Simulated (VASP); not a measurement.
Zr2Te3O, 6 atoms in the cell. Symmetry: P-6m2, No. 187, hexagonal system. Conventional cell: a = 4.944 Å, b = 4.944 Å, c = 6.291 Å, α = 90.00°, β = 90.00°, γ = 120.00°. Zr (site symmetry 3m) has 2 Zr at 3.11 to 3.18 Å and 9 Te at 3.25 to 3.27 Å and 3 O at 3.27 Å within 4.1 Å. Within 3.8 Å of Te (site symmetry -6m2) lie 3 Te at 2.85 Å and 2 O at 3.15 Å and 6 Zr at 3.25 Å. Te (site symmetry -6m2) has 3 O at 2.85 Å and 2 Te at 3.15 Å and 6 Zr at 3.27 Å within 3.8 Å. Within 3.8 Å of Te (site symmetry -6m2) lie 5 Te at 2.85 to 3.15 Å and 6 Zr at 3.25 Å. Within 3.8 Å of O (site symmetry -6m2) lie 5 Te at 2.85 to 3.15 Å and 6 Zr at 3.27 Å. The cell was generated, and may not be a known phase.

| Quantity | Value |
| --- | --- |
| Program | VASP 6.6.1 |
| Task | single point |
| Functional | PBE |
| Potentials or basis | VASP PAW PBE potentials, release 64 (Zr_sv, Te, O) |
| Cutoff | 600 eV |
| k mesh | 3 × 3 × 2 |
| Occupations | gaussian, width 0.15 eV |
| Spin | no spin polarisation |
| Dipole correction | no |
| Further INCAR settings | ALGO = Normal; EDIFF = 1e-06; NBANDS = 33 |

Potentials or basis: VASP PAW PBE potentials, release 64 (Zr_sv, Te, O).

Command:

```sh
$ cat potpaw_PBE.64/Zr_sv/POTCAR potpaw_PBE.64/Te/POTCAR potpaw_PBE.64/O/POTCAR > POTCAR
$ mpirun -np 1 vasp_std > vasp.out
```

Hardware: 1 thread of Intel(R) Xeon(R) Processor (Emerald Rapids) (shared host).

**Question.** How long does it take, and how much memory?

**Answer.** It took 49 s on 1 thread of Intel(R) Xeon(R) Processor (Emerald Rapids), on a shared host, peak memory 0.28 GiB. Counts: scf iterations 17, k points 6.
